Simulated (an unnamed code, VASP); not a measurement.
Si2W in VASP and in the unnamed code

```xyz
3
Lattice="0.0000 3.4755 3.4755 3.4755 0.0000 3.4755 3.4755 3.4755 0.0000" Properties=species:S:1:pos:R:3 pbc="T T T"
Si    1.7377    1.7377    1.7377
Si    5.2132    5.2132    5.2132
W     3.4755    3.4755    3.4755
```

Alike in both runs: task relaxation of cell and atoms; functional PBE; k mesh 4 × 4 × 4; occupations gaussian, width 0.1 eV; no spin polarisation.

|  | VASP | unnamed code |
| --- | --- | --- |
| version | VASP 6.6.1 | unnamed code |
| potentials or method | VASP PAW PBE potentials, release 64 (Si, W_sv), cutoff 500 eV | scalar-relativistic, plane waves, PAW |
| valence electrons in the cell | 22 | 22 |

|  | VASP | unnamed code | unnamed code less VASP |
| --- | --- | --- | --- |
| gap on the k mesh at the Fermi level, each at its own relaxed structure (eV) | none | none | - |
| relaxed volume (Å³/atom) | 16.77 | 16.75 | -0.024 |
| relaxed cell length with the largest relative difference (Å) | 4.144 | 4.142 | -0.0020 |

A gap of «none» marks a metal or a gap that the smearing closes.

The k mesh is coarse, so the values compare programs but aren't converged. Spin-orbit coupling is off throughout. Noted on VASP's run: the volume moved by over 15 %.

Run times:

|  | VASP | unnamed code |
| --- | --- | --- |
| wall time | not given | 3.7 s |
| run on | 1 core | 1 thread |
| processor | Intel Xeon 6975P-C (Granite Rapids) | AMD EPYC 9R45 (Zen 5) |
| launch command | `mpirun -np 1 vasp_std > vasp.out` | `dft run input.yaml --threads 1 --pin off --max-ram 2560MiB --backend cpu --events-out ev --progress --plain --runs-dir out` |

Each time is that of a single run on a shared host, so it is rough. The unnamed code's time covers its whole relaxation, of 7 steps. The unnamed code was a development build.
